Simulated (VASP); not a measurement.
# Cu (Fm-3m) in VASP: single point with r2SCAN

Aim: the single point of Cu with r2SCAN.

All numbers are computed with VASP 6.6.1; they aren't measurements. Logs are shortened: lines on timing, memory, paths and dates and some standing lists are left out, and cuts for length are marked.

## (1) The cell of the first run

It takes space group Fm-3m (No. 225, cubic). The conventional cell has a = 3.579 Å, b = 3.579 Å, c = 3.579 Å, α = 90.00°, β = 90.00°, γ = 90.00°. Cu (site symmetry m-3m) has 12 Cu at 2.53 Å within 3.3 Å.

## (2) Single point, r2SCAN

File POSCAR:

```
Cu
1.0
    0.0000000000      1.7894215600      1.7894215600
    1.7894215600      0.0000000000      1.7894215600
    1.7894215600      1.7894215600      0.0000000000
Cu
1
Direct
    0.0000000000      0.0000000000      0.0000000000
```

File INCAR.step1:

```
SYSTEM = Cu
ALGO = Normal
EDIFF = 1E-5
ENCUT = 660
GGA = PE
GGA_COMPAT = .False.
ISMEAR = 0
LASPH = .True.
LCHARG = .False.
LREAL = .False.
LWAVE = .True.
NBANDS = 12
NELM = 120
PREC = Accurate
SIGMA = 0.1
```

File INCAR.step2:

```
SYSTEM = Cu
ALGO = Normal
EDIFF = 1E-6
ENCUT = 660
GGA_COMPAT = .False.
ISIF = 2
ISMEAR = 0
ISTART = 1
LASPH = .True.
LCHARG = .True.
LELF = .True.
LMIXTAU = .True.
LREAL = .False.
LVHAR = .True.
LWAVE = .False.
METAGGA = R2SCAN
NBANDS = 12
NELM = 120
PREC = Accurate
SIGMA = 0.1
```

File KPOINTS:

```
k-points
0
Gamma
  20 20 20
  0 0 0
```

Potentials or basis: VASP PAW PBE potentials, release 64 (Cu).

Launch:

```sh
cat potpaw_PBE.64/Cu/POTCAR > POTCAR
cp INCAR.step1 INCAR
mpirun -np 1 vasp_std > vasp.out
cp INCAR.step2 INCAR
mpirun -np 1 vasp_std > vasp.out
```

OUTCAR:

```text
SYSTEM = Cu
   EDIFF = 1E-6
   ENCUT = 660
   ISIF = 2
   ISMEAR = 0
   ISTART = 1
   LASPH = .True.
   LREAL = .False.
   METAGGA = R2SCAN
   NELM = 120
   PREC = Accurate

 ion  position               nearest neighbor table
   1  0.000  0.000  0.000-

  LATTYP: Found a face centered cubic cell.
 ALAT       =     3.5788431200

  Lattice vectors:

 A1 = (   0.0000000000,   1.7894215600,   1.7894215600)
 A2 = (   1.7894215600,   0.0000000000,   1.7894215600)
 A3 = (   1.7894215600,   1.7894215600,   0.0000000000)

Analysis of symmetry for initial positions (statically):
=====================================================================
 Subroutine PRICEL returns:
 Original cell was already a primitive cell.

 Routine SETGRP: Setting up the symmetry group for a
 face centered cubic supercell.

 Subroutine GETGRP returns: Found 48 space group operations
 (whereof 48 operations were pure point group operations)
 out of a pool of 48 trial point group operations.

The static configuration has the point symmetry O_h .

Analysis of symmetry for dynamics (positions and initial velocities):
=====================================================================
 Subroutine PRICEL returns:
 Original cell was already a primitive cell.

 Routine SETGRP: Setting up the symmetry group for a
 face centered cubic supercell.

 Subroutine GETGRP returns: Found 48 space group operations
 (whereof 48 operations were pure point group operations)
 out of a pool of 48 trial point group operations.

The dynamic configuration has the point symmetry O_h .

 Subroutine INISYM returns: Found 48 space group operations
 (whereof 48 operations are pure point group operations),
 and found     1 'primitive' translations

----------------------------------------------------------------------------------------

                                     Primitive cell

  volume of cell :      11.4596

  direct lattice vectors                    reciprocal lattice vectors
     0.000000000  1.789421560  1.789421560    -0.279419904  0.279419904  0.279419904
     1.789421560  0.000000000  1.789421560     0.279419904 -0.279419904  0.279419904
     1.789421560  1.789421560  0.000000000     0.279419904  0.279419904 -0.279419904

  length of vectors
     2.530624239  2.530624239  2.530624239     0.483969470  0.483969470  0.483969470

  position of ions in fractional coordinates (direct lattice)
     0.000000000  0.000000000  0.000000000

  ion indices of the primitive-cell ions
   primitive index   ion index
                 1           1

----------------------------------------------------------------------------------------

 KPOINTS: k-points

Automatic generation of k-mesh.
 Grid dimensions read from file:
 generate k-points for:   20   20   20

 Generating k-lattice:

  Cartesian coordinates                     Fractional coordinates (reciprocal lattice)
    -0.013970995  0.013970995  0.013970995     0.050000000  0.000000000  0.000000000
     0.013970995 -0.013970995  0.013970995     0.000000000  0.050000000  0.000000000
     0.013970995  0.013970995 -0.013970995     0.000000000  0.000000000  0.050000000

  Length of vectors
     0.024198473  0.024198473  0.024198473

  Shift w.r.t. Gamma in fractional coordinates (k-lattice)
     0.000000000  0.000000000  0.000000000

 Subroutine IBZKPT returns following result:
 ===========================================

 Found    256 irreducible k-points:

 Following reciprocal coordinates:
            Coordinates               Weight
  0.000000  0.000000  0.000000      1.000000
  0.050000  0.000000  0.000000      8.000000
  0.100000  0.000000  0.000000      8.000000
  0.150000  0.000000  0.000000      8.000000
  0.200000  0.000000  0.000000      8.000000
  0.250000  0.000000  0.000000      8.000000
[... 16 lines left out ...]
 -0.400000  0.050000  0.000000     24.000000
 -0.350000  0.050000  0.000000     24.000000
 [... further k-points ...]
   k-points           NKPTS =    256   k-points in BZ     NKDIM =    256   number of bands    NBANDS=     12
   number of dos      NEDOS =    301   number of ions     NIONS =      1
   total plane-waves  NPLWV =  13824
   dimension x,y,z NGX =    24 NGY =   24 NGZ =   24
   dimension x,y,z NGXF=    48 NGYF=   48 NGZF=   48
   ions per type =               1
   NGX,Y,Z   is equivalent  to a cutoff of  15.77, 15.77, 15.77 a.u.
   NGXF,Y,Z  is equivalent  to a cutoff of  31.53, 31.53, 31.53 a.u.
 SYSTEM =  Cu
   PREC   = accura    normal or accurate (medium, high low for compatibility)
   ISTART =      1    job   : 0-new  1-cont  2-samecut
   ICHARG =      0    charge: 1-file 2-atom 10-const
   ISPIN  =      1    spin polarized calculation?
   LNONCOLLINEAR =      F non collinear calculations
   LSORBIT =      F    spin-orbit coupling
   LASPH  =      T    aspherical Exc in radial PAW
   ENCUT  =  660.0 eV  48.51 Ry    6.96 a.u.   5.30  5.30  5.30*2*pi/ulx,y,z
   NELM   =    120;   NELMIN=  2; NELMDL=  0     # of ELM steps
   EDIFF  = 0.1E-05   stopping-criterion for ELM
   LREAL  =      F    real-space projection
   EDIFFG = 0.1E-04   stopping-criterion for IOM
   NSW    =      0    number of steps for IOM
   IBRION =     -1    ionic relax: 0-MD 1-quasi-New 2-CG
   NFREE  =      0    steps in history (QN), initial steepest desc. (CG)
   ISIF   =      2    stress and relaxation
   ISYM   =      2    0-nonsym 1-usesym 2-fastsym
   POTIM  = 0.5000    time-step for ionic-motion
   TEBEG  =    0.0;   TEEND  =   0.0 temperature during run
   PSTRESS=    0.0 pullay stress
   NELECT =      11.0000    total number of electrons
   NUPDOWN=      -1.0000    fix difference up-down
   EMIN   =  10.00;   EMAX   =-10.00  energy-range for DOS
   EFERMI =   0.00;   METHOD = LEGACY
   ISMEAR =     0;   SIGMA  =   0.10  broadening in eV -4-tet -1-fermi 0-gaus
   EFERMI_NEDOS =   21; number of points for ismear=-14 and -15
   IALGO  =     38    algorithm
   IMIX   =      4    mixing-type and parameters
     AMIX     =   0.40;   BMIX     =  1.00
     AMIX_MAG =   1.60;   BMIX_MAG =  1.00
  volume/ion in A,a.u.               =      11.46        77.33
  Fermi-wavevector in a.u.,A,eV,Ry     =   1.614915  3.051747 35.483330  2.607951
  Thomas-Fermi vector in A             =   2.709747
   LORBIT       =      0    0 simple, 1 ext, 2 COOP (PROOUT), +10 PAW based schemes
   METAGGA = R2SCAN    functional components
   LHFCALC =     F    Hartree Fock is set to
   AEXX    =    0.0000 exact exchange contribution
   IVDW    =     0    specifies the selected vdW correction
   LEPSILON=     F    determine dielectric tensor
   LRPA    =     F    only Hartree local field effects (RPA)
 non-spin polarized calculation
 Gauss-broadening in eV      SIGMA  =   0.10
  energy-cutoff  :      660.00
  volume of cell :       11.46
 maximum number of plane-waves:       459
 NGX is ok and might be reduce to    24

 number of electron      10.9999999 magnetization

 Free energy of the ion-electron system (eV)
  ---------------------------------------------------
  ext. energy  EPLUGINS =         0.00000000
  ---------------------------------------------------
  free energy    TOTEN  =       -10.82880455 eV

  energy without entropy =      -10.82762748  energy(sigma->0) =      -10.82821601

 E-fermi :   7.7429     XC(G=0): -13.9485

 val. band max:        7.7385149375   @ k =   0.5000   0.2500   0.1000
 cond. band min:       7.7875673720   @ k =  -0.4500   0.1000   0.0000
 fundamental gap:      0.0490524345
 Fermi energy:         7.7429267727

 k-point     1 :       0.0000    0.0000    0.0000
  band No.  band energies     occupation
      1      -2.1350      2.00000
      2       4.5429      2.00000
      3       4.5429      2.00000
      4       4.5429      2.00000
      5       5.3983      2.00000
      6       5.3983      2.00000
      7      31.4059      0.00000
      8      34.6816      0.00000
      9      34.6816      0.00000
     10      34.6816      0.00000
     11      37.0955      0.00000
     12      37.0955      0.00000

 k-point     2 :       0.0500    0.0000    0.0000
  band No.  band energies     occupation
      1      -2.0382      2.00000
      2       4.5216      2.00000
      3       4.5615      2.00000
      4       4.5615      2.00000
      5       5.3908      2.00000
      6       5.3908      2.00000
      7      30.9433      0.00000
      8      33.2888      0.00000
      9      34.3379      0.00000
     10      34.3379      0.00000
     11      37.5729      0.00000
     12      37.5729      0.00000

 k-point     3 :       0.1000    0.0000    0.0000
  band No.  band energies     occupation
      1      -1.7503      2.00000
      2       4.4623      2.00000
      3       4.6111      2.00000
      4       4.6111      2.00000
      5       5.3740      2.00000
      6       5.3740      2.00000
      7      28.9910      0.00000
      8      32.4026      0.00000
      9      33.6943      0.00000
     10      33.6943      0.00000
     11      38.5792      0.00000
     12      38.5792      0.00000
[... 286 lines left out ...]
 k-point    23 :      -0.4000    0.0500    0.0000
  band No.  band energies     occupation
      1       2.2503      2.00000
      2       4.5031      2.00000
      3       4.5530      2.00000
      4       5.2900      2.00000
      5       5.8817      2.00000
      6       6.3782      2.00000
      7      13.6396      0.00000
      8      28.7971      0.00000
      9      30.8605      0.00000
     10      31.7881      0.00000
     11      34.6214      0.00000
     12      36.0969      0.00000

 k-point    24 :      -0.3500    0.0500    0.0000
  band No.  band energies     occupation
      1       1.8901      2.00000
      2       4.5582      2.00000
      3       4.6007      2.00000
      4       4.7372      2.00000
      5       5.7440      2.00000
      6       6.0470      2.00000
      7      15.5798      0.00000
      8      28.7590      0.00000
      9      31.2475      0.00000
     10      32.5619      0.00000
     11      34.6946      0.00000
     12      36.5755      0.00000

 [... further k-points ...]

------------------------ aborting loop because EDIFF is reached ----------------------------------------

  FORCE on cell =-STRESS in cart. coord.  units (eV):
  Direction    XX          YY          ZZ          XY          YZ          ZX
  --------------------------------------------------------------------------------------
  -------------------------------------------------------------------------------------
  Total        0.0116089      0.0116089      0.0116089      0.0000000     -0.0000000      0.0000000
  in kB        1.6230599      1.6230599      1.6230599      0.0000000     -0.0000000      0.0000000
  external PRESSURE =       1.6230599 kB  Pullay stress =       0.0000000 kB

 VOLUME and BASIS-vectors are now :
 -----------------------------------------------------------------------------
  energy-cutoff  :      660.00
  volume of cell :       11.46
      direct lattice vectors                 reciprocal lattice vectors
     0.000000000  1.789421560  1.789421560    -0.279419904  0.279419904  0.279419904
     1.789421560  0.000000000  1.789421560     0.279419904 -0.279419904  0.279419904
     1.789421560  1.789421560  0.000000000     0.279419904  0.279419904 -0.279419904

 POSITION                                       TOTAL-FORCE (eV/Angst)
 -----------------------------------------------------------------------------------
      0.00000      0.00000      0.00000        -0.000000      0.000000      0.000000
 -----------------------------------------------------------------------------------
    total drift:                               -0.000000      0.000000     -0.000000

  FREE ENERGIE OF THE ION-ELECTRON SYSTEM (eV)
  ---------------------------------------------------
  free  energy   TOTEN  =       -10.8288045478 eV

  energy  without entropy=      -10.8276274812  energy(sigma->0) =      -10.82821601
```

It took 4.2 min on 1 thread of Intel Xeon (Emerald Rapids), shared host; peak memory 0.18 GiB.

What came out:

```
Free energy            : -10.8288 eV
Pressure               : 0.2 GPa
Band gap on the k mesh : zero (an odd number of electrons rules out a gap without spin polarisation)
```

Levels at points of the mesh, in eV from the Fermi level:
```tsv
k point	band 2	band 3	band 4	band 5	band 6	band 7	band 8	band 9	band 10	band 11
(0.00, 0.00, 0.00)	-3.20	-3.20	-3.20	-2.34	-2.34	23.66	26.94	26.94	26.94	29.35
(0.50, 0.00, 0.00)	-3.25	-3.25	-1.73	-1.73	-1.11	4.16	22.16	23.66	23.66	26.54
(0.50, 0.50, 0.00)	-4.71	-1.76	-1.57	-1.57	1.60	7.68	14.04	14.04	18.47	21.70
```

Caveat: the PAW data sets were made with another functional, which shifts forces and pressure a little.

The gap in the log of VASP goes by the Fermi energy; the results here count the filled bands.